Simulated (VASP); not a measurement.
**B3C4: single point with PBE**

B3C4:

```
CELL_PARAMETERS angstrom
-2.63460 2.63460 1.73161
2.63460 -2.63460 1.73161
2.63460 2.63460 -1.73161
ATOMIC_POSITIONS crystal
B 0.99962 0.49962 0.50000
B 0.50038 0.00038 0.50000
B 0.00000 0.00000 0.00000
C 0.60191 0.41181 0.80990
C 0.60191 0.79201 0.19010
C 0.58819 0.39809 0.19010
C 0.20799 0.39809 0.80990
```

The cell was generated, and may not be a known phase.

```yaml
Program: VASP 6.6.1
Task: single point
Functional: PBE
Potentials_or_basis: VASP PAW PBE potentials, release 64 (B, C)
Cutoff: 600 eV
k_mesh: 5 × 5 × 5
Occupations: gaussian, width 0.2 eV
Spin: no spin polarisation
Dipole_correction: no
Further_INCAR_settings: ALGO = Normal; EDIFF = 1e-06; NBANDS = 22
```

```
Pressure               : -0.4 GPa
Largest force          : 0.054 eV/Å
Band gap on the k mesh : zero (an odd number of electrons rules out a gap without spin polarisation)
```

Forces on the atoms (eV/Å):
```
B    0.000  0.000 -0.045
B    0.000  0.000  0.045
B    0.000  0.000  0.000
C    0.024  0.000  0.048
C   -0.024  0.000  0.048
C    0.000 -0.024 -0.048
C    0.000  0.024 -0.048
```

Stress tensor (GPa, compression positive):
```
-0.45  0.00  0.00
 0.00 -0.45  0.00
 0.00  0.00 -0.36
```

Levels at points of the mesh, in eV from the Fermi level:
| k point | band 9 | band 10 | band 11 | band 12 | band 13 | band 14 | band 15 | band 16 | band 17 | band 18 |
| --- | --- | --- | --- | --- | --- | --- | --- | --- | --- | --- |
| (0.00, 0.00, 0.00) | -4.65 | -3.83 | -3.17 | -2.05 | -2.05 | 2.47 | 2.47 | 4.06 | 5.34 | 8.54 |

It took 27 s on 1 thread of Intel Xeon 8481C, on a shared host, peak memory 0.19 GiB.

Caveat: the k points lie up to 0.43 Å⁻¹ apart, too coarse for converged energies and pressures of a metal; an odd number of electrons without spin polarisation forces a metal; a magnetic or distorted state may lie lower.
